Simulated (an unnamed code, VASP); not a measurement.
## One calculation of Mo, two programs

Contents of POSCAR:

```
Mo
1.0
    3.1945898979      0.0000000000      0.0000000000
    0.0000000000      3.1945898979      0.0000000000
    0.0000000000      0.0000000000     24.8005772250
Mo
4
Direct
    0.0000000000      0.0000000000      0.5609545791
    0.5000000000      0.5000000000      0.6177103239
    0.0000000000      0.0000000000      0.6849604101
    0.5000000000      0.5000000000      0.7377693106
```

The input INCAR.step1:

```
SYSTEM = Mo
ALGO = Normal ; DIPOL = 0.5 0.5 0.650
EDIFF = 1E-5 ; ENCUT = 440
GGA = PE ; GGA_COMPAT = .FALSE.
IDIPOL = 3 ; ISMEAR = 1
LASPH = .TRUE. ; LCHARG = .FALSE.
LDIPOL = .TRUE. ; LREAL = .FALSE.
LWAVE = .TRUE. ; NBANDS = 36
NELM = 120 ; NELMDL = -8
PREC = Accurate ; SIGMA = 0.1
```

File INCAR.step2:

```
SYSTEM = Mo
ALGO = Normal ; BPARAM = 11.95
CPARAM = 0.0093 ; DIPOL = 0.5 0.5 0.650
EDIFF = 1E-6 ; ENCUT = 440
GGA_COMPAT = .FALSE. ; IDIPOL = 3
ISIF = 2 ; ISMEAR = 1
ISTART = 1 ; IVDW_NL = 2
LASPH = .TRUE. ; LCHARG = .FALSE.
LDIPOL = .TRUE. ; LMIXTAU = .TRUE.
LREAL = .FALSE. ; LUSE_VDW = .TRUE.
LWAVE = .FALSE. ; METAGGA = R2SCAN
NBANDS = 36 ; NELM = 120
PREC = Accurate ; SIGMA = 0.1
```

Contents of KPOINTS:

```
k-points
0
G
  12 12 1
  0 0 0
```

Input for the unnamed code:

```yaml
crystal:
  lattice:
    - [3.1945898979, 0.0, 0.0]
    - [0.0, 3.1945898979, 0.0]
    - [0.0, 0.0, 24.800577225]
  atoms:
    - { symbol: Mo, position: [0.0, 0.0, 0.5609545791] }
    - { symbol: Mo, position: [0.5, 0.5, 0.6177103239] }
    - { symbol: Mo, position: [0.0, 0.0, 0.6849604101] }
    - { symbol: Mo, position: [0.5, 0.5, 0.7377693106] }
basis:
  ecutwfc: 500
kpoints:
  mp_grid: { grid: [12, 12, 1] }
hamiltonian:
  xc: r2scan
  dispersion: rvv10
  pseudopotentials: { kind: paw, paw: { folder: soft_1 } }
scf:
  occupations: { method: methfessel_paxton, width: 0.1 }
  n_extra_bands: 7
  max_iter: 160
output:
  forces: true
  eigenvalues: true
  write_density: true
  write_potential: true
  elf: true
  volumetric_format: npy
efield:
  axis: 3
  dipole_correction: true
```

Alike in both runs: task single point; functional r2SCAN; dispersion rVV10; k mesh 12 × 12 × 1; occupations methfessel-paxton of order 1, width 0.1 eV; no spin polarisation.

|  | VASP | unnamed code |
| --- | --- | --- |
| version | VASP 6.6.1 | unnamed code |
| potentials or method | VASP PAW PBE potentials, release 64 (Mo_sv) | scalar-relativistic, plane waves, PAW |
| plane-wave cutoff (eV) | 440 | 500 |
| valence electrons in the cell | 56 | 56 |

```csv
,VASP,unnamed code,unnamed code less VASP
gap on the k mesh at the Fermi level (eV),none,none,-
rms of the force components (eV/Å),0.495,0.511,+0.0164
```

VASP's potentials were made for PBE, not for r2SCAN. Atom by atom the forces differ by 0.035 eV/Å (rms over components). A gap of «none» marks a metal or a gap that the smearing closes. The unnamed code's warnings: xc potential rough in thin density.

Run times:

|  | unnamed code | VASP |
| --- | --- | --- |
| wall time | 58 s | not given |
| run on | 2 threads | 1 core |
| processor | Intel Xeon Platinum 8259CL (Skylake/Cascade Lake) | virtual AMD Turin |
| launch command | `dft run input.yaml --threads 2 --pin off --max-ram 5120MiB --backend cpu --events-out ev --progress --plain --runs-dir out` | `mpirun -np 1 vasp_std > vasp.out` |

Each run was timed once on a host shared with other jobs, which can slow it. A run may also have computed things that aren't shown. The unnamed code was a development build.
